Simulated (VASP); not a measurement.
# AlP in VASP: single point with PBE+D3(BJ)

Aim: the single point of AlP with PBE+D3(BJ).

Everything below comes from runs of VASP 6.6.1. Logs are shortened: lines on timing, memory, paths and dates and some standing lists are left out, and cuts for length are marked.

## (1) The cell of the first run

The cell holds a slab with vacuum, 4 atoms: a = 3.926 Å, b = 3.926 Å, c = 17.518 Å, α = 90.00°, β = 90.00°, γ = 120.00°.

## (2) Single point, PBE+D3(BJ) (layers slid over each other)

INCAR reads:

```
SYSTEM = AlP
PREC = Accurate ; ENCUT = 400
EDIFF = 1E-6 ; ISMEAR = 0
SIGMA = 0.05 ; LREAL = .FALSE.
LASPH = .TRUE. ; NELM = 120
ALGO = Normal ; ISIF = 2
LWAVE = .FALSE. ; LCHARG = .FALSE.
LDIPOL = .TRUE. ; IDIPOL = 3
DIPOL = 0.5 0.5 0.374 ; GGA = PE
IVDW = 12 ; NBANDS = 16
GGA_COMPAT = .FALSE. ; NELMDL = -8
```

KPOINTS reads:

```
regular mesh
0
G
  9 9 1
  0 0 0
```

POSCAR reads:

```
AlP
1.0
    3.9263063743      0.0000000000      0.0000000000
   -1.9631531871      3.4002810632      0.0000000000
    0.0000000000      0.0000000000     17.5175104706
Al P
2 2
Direct
    0.3333333333      0.6666666667      0.2573856167
    0.6666666667      0.8333333333      0.4919369385
    0.6666666667      0.3333333333      0.2568858176
    1.0000000000      0.5000000000      0.4914371394
```

Potentials or basis: VASP PAW PBE potentials, release 64 (Al, P).

Command:

```
> cat potpaw_PBE.64/Al/POTCAR potpaw_PBE.64/P/POTCAR > POTCAR
> mpirun -np 1 vasp_std > vasp.out
```

OUTCAR:

```text
SYSTEM = AlP
   PREC = Accurate
   ENCUT = 400
   EDIFF = 1E-6
   ISMEAR = 0
   LREAL = .FALSE.
   LASPH = .TRUE.
   NELM = 120
   ISIF = 2
   GGA = PE
   IVDW = 12
   NELMDL = -8
 IVDW          = 12

 ion  position               nearest neighbor table
   1  0.333  0.667  0.257-   3 2.27   3 2.27   3 2.27
   2  0.667  0.833  0.492-   4 2.27   4 2.27   4 2.27
   3  0.667  0.333  0.257-   1 2.27   1 2.27   1 2.27
   4  0.000  0.500  0.491-   2 2.27   2 2.27   2 2.27

  LATTYP: Found a hexagonal cell.
 ALAT       =     3.9263063743
 C/A-ratio  =     4.4615750277

  Lattice vectors:

 A1 = (   3.9263063743,   0.0000000000,   0.0000000000)
 A2 = (  -1.9631531871,   3.4002810632,   0.0000000000)
 A3 = (   0.0000000000,   0.0000000000,  17.5175104706)

Analysis of symmetry for initial positions (statically):
=====================================================================
 Subroutine PRICEL returns:
 Original cell was already a primitive cell.

 Routine SETGRP: Setting up the symmetry group for a
 hexagonal supercell.

 Subroutine GETGRP returns: Found  2 space group operations
 (whereof  2 operations were pure point group operations)
 out of a pool of 24 trial point group operations.

The static configuration has the point symmetry C_1h.

Analysis of symmetry for dynamics (positions and initial velocities):
=====================================================================
 Subroutine PRICEL returns:
 Original cell was already a primitive cell.

 Routine SETGRP: Setting up the symmetry group for a
 hexagonal supercell.

 Subroutine GETGRP returns: Found  2 space group operations
 (whereof  2 operations were pure point group operations)
 out of a pool of 24 trial point group operations.

The dynamic configuration has the point symmetry C_1h.

 Subroutine INISYM returns: Found  2 space group operations
 (whereof  2 operations are pure point group operations),
 and found     1 'primitive' translations

----------------------------------------------------------------------------------------

                                     Primitive cell

  volume of cell :     233.8683

  direct lattice vectors                    reciprocal lattice vectors
     3.926306374  0.000000000  0.000000000     0.254692300  0.147046668  0.000000000
    -1.963153187  3.400281063  0.000000000     0.000000000  0.294093336  0.000000000
     0.000000000  0.000000000 17.517510471     0.000000000  0.000000000  0.057085737
[... 95 lines left out ...]
   POTIM  = 0.5000    time-step for ionic-motion
   TEBEG  =    0.0;   TEEND  =   0.0 temperature during run
   PSTRESS=    0.0 pullay stress
   NELECT =      16.0000    total number of electrons
   NUPDOWN=      -1.0000    fix difference up-down
   EMIN   =  10.00;   EMAX   =-10.00  energy-range for DOS
   EFERMI =   0.00;   METHOD = LEGACY
   ISMEAR =     0;   SIGMA  =   0.05  broadening in eV -4-tet -1-fermi 0-gaus
   EFERMI_NEDOS =   21; number of points for ismear=-14 and -15
   IALGO  =     38    algorithm
   IMIX   =      4    mixing-type and parameters
     AMIX     =   0.40;   BMIX     =  1.00
     AMIX_MAG =   1.60;   BMIX_MAG =  1.00
  volume/ion in A,a.u.               =      58.47       394.56
  Fermi-wavevector in a.u.,A,eV,Ry     =   0.669562  1.265289  6.099679  0.448314
  Thomas-Fermi vector in A             =   1.744815
   LORBIT       =      0    0 simple, 1 ext, 2 COOP (PROOUT), +10 PAW based schemes
   GGA     = PE    functional components
   LHFCALC =     F    Hartree Fock is set to
   AEXX    =    0.0000 exact exchange contribution
   IVDW    =    12    specifies the selected vdW correction
   LEPSILON=     F    determine dielectric tensor
   LRPA    =     F    only Hartree local field effects (RPA)
 non-spin polarized calculation
 Gauss-broadening in eV      SIGMA  =   0.05
  energy-cutoff  :      400.00
  volume of cell :      233.87
 maximum number of plane-waves:      4281
 NGX is ok and might be reduce to    28
   NGX = 13   NGY = 13   NGZ = 57

 number of electron      16.0000000 magnetization

 dipolmoment           0.000000      0.000000     -0.010496 electrons x Angstroem

 Free energy of the ion-electron system (eV)
  ---------------------------------------------------
  ext. energy  EPLUGINS =         0.00000000
  ---------------------------------------------------
  free energy    TOTEN  =       -18.65603632 eV

  energy without entropy =      -18.65603632  energy(sigma->0) =      -18.65603632

 E-fermi :  -1.4265     XC(G=0):  -4.1896

 val. band max:       -1.6626864954   @ k =   0.3333   0.3333   0.0000
 cond. band min:       0.2597336141   @ k =  -0.1111  -0.4444   0.0000
 fundamental gap:      1.9224201095
 Fermi energy:        -1.4265345644

 k-point     1 :       0.0000    0.0000    0.0000
  band No.  band energies     occupation
      1     -12.5805      2.00000
      2     -12.4066      2.00000
      3      -4.3083      2.00000
      4      -3.2671      2.00000
      5      -2.8762      2.00000
      6      -2.8720      2.00000
[... 433 lines left out ...]
      3      -7.0067      2.00000
      4      -6.8283      2.00000
      5      -5.0663      2.00000
      6      -4.9185      2.00000
[... 8 lines left out ...]
     15       4.5860      0.00000
     16       5.0837      0.00000

 [... further k-points ...]

------------------------ aborting loop because EDIFF is reached ----------------------------------------

 vacuum level on the upper side and lower side of the slab       (xc-potential included)        -0.204        -0.060

 Edisp (eV)   -0.67356

 E8    (eV) :    -0.2860

  FORCE on cell =-STRESS in cart. coord.  units (eV):
  Direction    XX          YY          ZZ          XY          YZ          ZX
  --------------------------------------------------------------------------------------
  -------------------------------------------------------------------------------------
  Total      -0.14103    -0.21607    -0.30278     0.06499     0.19073     0.33035
  in kB      -0.96615    -1.48027    -2.07427     0.44525     1.30664     2.26316
  external pressure =       -1.51 kB  Pullay stress =        0.00 kB

 VOLUME and BASIS-vectors are now :
 -----------------------------------------------------------------------------
  energy-cutoff  :      400.00
  volume of cell :      233.87
      direct lattice vectors                 reciprocal lattice vectors
     3.926306374  0.000000000  0.000000000     0.254692300  0.147046668  0.000000000
    -1.963153187  3.400281063  0.000000000     0.000000000  0.294093336  0.000000000
     0.000000000  0.000000000 17.517510471     0.000000000  0.000000000  0.057085737

 POSITION                                       TOTAL-FORCE (eV/Angst)
 -----------------------------------------------------------------------------------
     -0.00000      2.26685      4.50876        -0.004778     -0.002759      0.078324
      0.98158      2.83357      8.61751        -0.027864     -0.016087     -0.060888
      1.96315      1.13343      4.50000        -0.075679     -0.043693     -0.009638
     -0.98158      1.70014      8.60876         0.108321      0.062539     -0.007798
 -----------------------------------------------------------------------------------
    total drift:                               -0.000060     -0.000035     -0.000170

  FREE ENERGIE OF THE ION-ELECTRON SYSTEM (eV)
  ---------------------------------------------------
  free  energy   TOTEN  =       -19.3295967792 eV

  energy  without entropy=      -19.3295967792  energy(sigma->0) =      -19.32959678

 vacuum level on the upper side and lower side of the slab         3.322         3.476
```

It took 1.9 min on 1 thread of Intel Xeon 8481C, shared host; peak memory 0.31 GiB.

Results:

```
Free energy                : -19.3296 eV
Largest force              : 0.125 eV/Å
Band gap on the k mesh     : 1.92 eV (least direct gap 1.98 eV)
Dispersion energy per atom : -0.168 eV
```

Forces in eV/Å, atoms in the order of the input:
```
Al  -0.005 -0.003  0.078
Al  -0.028 -0.016 -0.061
P   -0.076 -0.044 -0.010
P    0.108  0.063 -0.008
```

Caveat: the cell differs from its parent crystal (layers slid over each other).
